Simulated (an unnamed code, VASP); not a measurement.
# Sb in VASP and in the unnamed code

```
Sb
1.0
     4.06850    0.00000    0.00000
    -2.03425    3.52342    0.00000
     0.00000    0.00000   27.10000
Sb
2
Direct
  0.33333 0.66667 0.25830
  0.66667 0.33333 0.31919
```

Alike in both runs: functional PBE; dispersion D3(BJ); k mesh 12 × 12 × 1; occupations gaussian, width 0.03 eV; no spin polarisation.

The unnamed code relaxed the structure, and its values are those at the end. VASP's run is a single point on that final structure, the one shown.

```csv
,VASP,unnamed code
version,VASP 6.6.1,unnamed code
potentials or method,"VASP PAW PBE potentials, release 64 (Sb_d_GW)","scalar-relativistic, plane waves, PAW"
plane-wave cutoff (eV),400,420
valence electrons in the cell,30,30
```

|  | VASP | unnamed code | unnamed code less VASP |
| --- | --- | --- | --- |
| gap on the k mesh at the Fermi level (eV) | 1.18 | 1.18 | -0.002 |
| least direct gap on the mesh (eV) | 1.66 | 1.67 | +0.002 |

The unnamed code's warnings: slab cell height set, structure snapped to symmetry.

Spin-orbit coupling is off throughout.

How long it took:

|  | VASP | unnamed code |
| --- | --- | --- |
| wall time | not given | 10 s |
| run on | 1 core | 4 threads |
| processor | AMD EPYC 7R43 (Zen 3) | Intel Xeon Platinum 8488C (Sapphire Rapids) |
| launch command | `mpirun -np 1 vasp_std > vasp.out` | `dft run input.yaml --threads 4 --pin off --max-ram 10240MiB --backend cpu --events-out ev --progress --plain --runs-dir out` |

Each time is that of a single run on a shared host, so it is rough. The unnamed code's time covers its whole relaxation, of 4 steps. The unnamed code was a development build. These times show the scale of the cost.
